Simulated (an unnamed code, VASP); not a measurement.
## ScSb2P3 in VASP and in the unnamed code

```
CELL_PARAMETERS angstrom
2.89782 -3.01646 0.00000
2.89782 3.01646 0.00000
0.00000 0.00000 8.59065
ATOMIC_POSITIONS crystal
Sc 0.00000 0.00000 0.00000
Sb 0.50000 0.50000 0.26823
Sb 0.50000 0.50000 0.73177
P 0.00000 0.50000 0.50000
P 0.50000 0.00000 0.50000
P 0.50000 0.50000 0.00000
```

Alike in both runs: task single point; functional PBE; k mesh 4 × 4 × 2; occupations gaussian, width 0.1 eV; no spin polarisation.

|  | VASP | unnamed code |
| --- | --- | --- |
| version | VASP 6.6.1 | unnamed code |
| potentials or method | VASP PAW PBE potentials, release 64 (Sc_sv, Sb, P) | scalar-relativistic, plane waves, PAW |
| plane-wave cutoff (eV) | 520 | 420 |
| valence electrons in the cell | 36 | 56 |

VASP gave:

```
gap on the k mesh at the Fermi level (eV)                     : none
pressure (GPa)                                                : 0.3
traceless stress, the component that is largest in VASP (GPa) : 17.48
rms of the force components (eV/Å)                            : 1.161
```

Question: What did the unnamed code give for the same quantities?

Answer: gap on the k mesh at the Fermi level (eV): none; pressure (GPa): 0.2; traceless stress, the component that is largest in VASP (GPa): 17.19; rms of the force components (eV/Å): 1.118.

Atom by atom the forces differ by 0.042 eV/Å (rms over components). A gap of «none» marks a metal or a gap that the smearing closes. With one functional, cell and mesh, what is left measures potentials, basis and numerics. VASP's potentials hold 36 valence electrons a cell and the unnamed code's 56, so a difference there can come from the potentials and not from the codes.

The k mesh is coarse, so the values compare programs but aren't converged. Neither program's run includes spin-orbit coupling.

How long it took:

- unnamed code: 3.5 s of wall time on 1 thread of an AMD EPYC 7R43 (Zen 3), started by `dft run input.yaml --threads 1 --pin off --max-ram 2560MiB --backend cpu --events-out ev --progress --plain --runs-dir out`.

Each time is that of a single run on a shared host, so it is rough. A time includes anything else that the run computed. The unnamed code was a development build. These times show the scale of the cost.
